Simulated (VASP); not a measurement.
A run of VASP 6.6.1:

File INCAR:

```
PREC     = Accurate       # precision mode
ENCUT    = 520            # plane-wave cutoff, eV
EDIFF    = 1E-6           # SCF threshold, eV
ISMEAR   = 0              # smearing method
SIGMA    = 0.1            # smearing width, eV
LREAL    = F              # projectors in reciprocal space
LASPH    = T              # aspherical terms in the spheres
NELM     = 60             # most SCF steps
ALGO     = Normal         # electronic algorithm
ISIF     = 2              # what is computed and relaxed
LWAVE    = F              # write WAVECAR
LCHARG   = F              # write CHGCAR
LDIPOL   = T            
IDIPOL   = 3            
DIPOL    = 0.5 0.5 0.299
GGA      = PE             # functional
NBANDS   = 36             # bands
```

File KPOINTS:

```
regular mesh
0
Gamma
  5 5 1
```

Contents of POSCAR:

```
Al6N
1.0
    5.7143028096      0.0000000000      0.0000000000
    0.0000000000      5.7143028096      0.0000000000
    0.0000000000      0.0000000000     22.1750227687
Al N
12 2
Direct
    0.2500000000      0.2500000000      0.1803831293
    0.2500000000      0.7500000000      0.1803831293
    0.7500000000      0.2500000000      0.1803831293
    0.7500000000      0.7500000000      0.1803831293
    0.0000000000      0.0000000000      0.2744094920
    0.0000000000      0.5000000000      0.2744094920
    0.5000000000      0.0000000000      0.2744094920
    0.5000000000      0.5000000000      0.2744094920
    0.2500000000      0.2500000000      0.3686590473
    0.2500000000      0.7500000000      0.3686590473
    0.7500000000      0.2500000000      0.3686590473
    0.7500000000      0.7500000000      0.3686590473
    0.4125002618      0.5000000000      0.4480276242
    0.5874997382      0.5000000000      0.4480276242
```

Potentials or basis: VASP PAW PBE potentials, release 64 (Al, N).

Run with:

```bash
$ cat potpaw_PBE.64/Al/POTCAR potpaw_PBE.64/N/POTCAR > POTCAR
$ mpirun -np 1 vasp_std > vasp.out
```

Hardware: 1 thread of Intel(R) Xeon(R) Platinum 8259CL CPU @ 2.50GHz (Skylake/Cascade Lake), with other jobs on the host.

Q: How long does it take, and how much memory?

A: It took 8 min on 1 thread of Intel(R) Xeon(R) Platinum 8259CL CPU @ 2.50GHz (Skylake/Cascade Lake), with other jobs on the host, peak memory 0.69 GiB. Counts: scf iterations 25, k points 9.
